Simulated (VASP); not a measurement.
Here is a VASP 6.6.1 calculation.

POSCAR

```
ZrB
1.0
    0.0000000000      2.4512824444      2.4512824444
    2.4512824444      0.0000000000      2.4512824444
    2.4512824444      2.4512824444      0.0000000000
Zr B
1 1
Direct
    0.5000000000      0.5000000000      0.5000000000
    0.0000000000      0.0000000000      0.0000000000
```

The input INCAR.step1:

```
PREC     = Accurate       # precision mode
ENCUT    = 550            # plane-wave cutoff, eV
ISMEAR   = 0              # smearing method
SIGMA    = 0.05           # smearing width, eV
LREAL    = False          # projectors in reciprocal space
LASPH    = True           # aspherical terms in the spheres
NELM     = 120            # most SCF steps
NBANDS   = 14             # bands
GGA      = PE             # functional
ALGO     = Normal         # electronic algorithm
EDIFF    = 1E-5           # SCF threshold, eV
LWAVE    = True           # write WAVECAR
LCHARG   = False          # write CHGCAR
GGA_COMPAT= False
```

INCAR.step2

```
PREC     = Accurate       # precision mode
ENCUT    = 550            # plane-wave cutoff, eV
EDIFF    = 1E-6           # SCF threshold, eV
ISMEAR   = 0              # smearing method
SIGMA    = 0.05           # smearing width, eV
LREAL    = False          # projectors in reciprocal space
LASPH    = True           # aspherical terms in the spheres
NELM     = 120            # most SCF steps
ALGO     = Normal         # electronic algorithm
ISIF     = 2              # what is computed and relaxed
LWAVE    = False          # write WAVECAR
LCHARG   = False          # write CHGCAR
METAGGA  = R2SCAN         # meta-GGA
LMIXTAU  = True         
LUSE_VDW = True         
IVDW_NL  = 2            
BPARAM   = 11.95        
CPARAM   = 0.0093       
NBANDS   = 14             # bands
ISTART   = 1            
GGA_COMPAT= False
```

KPOINTS

```
Automatic mesh
0
Gamma
  8 8 8
```

Potentials or basis: VASP PAW PBE potentials, release 64 (Zr_sv, B).

The run is started by

```console
$ cat potpaw_PBE.64/Zr_sv/POTCAR potpaw_PBE.64/B/POTCAR > POTCAR
$ cp INCAR.step1 INCAR
$ mpirun -np 1 vasp_std > vasp.out
$ cp INCAR.step2 INCAR
$ mpirun -np 1 vasp_std > vasp.out
```

Question: Predict the band gap on the k mesh.

Answer: Zero (an odd number of electrons rules out a gap without spin polarisation).

Question: What does it give for the pressure?

Answer: 0.2 GPa.

Caveat: the PAW data sets were made with another functional, which shifts forces and pressure a little; an odd number of electrons without spin polarisation forces a metal; a magnetic or distorted state may lie lower.

Timing: the VASP run behind this (2 atoms in its input) took 1.9 min (wall time) on one MPI rank of Intel Xeon 8481C. The host was shared, so the time is rough.
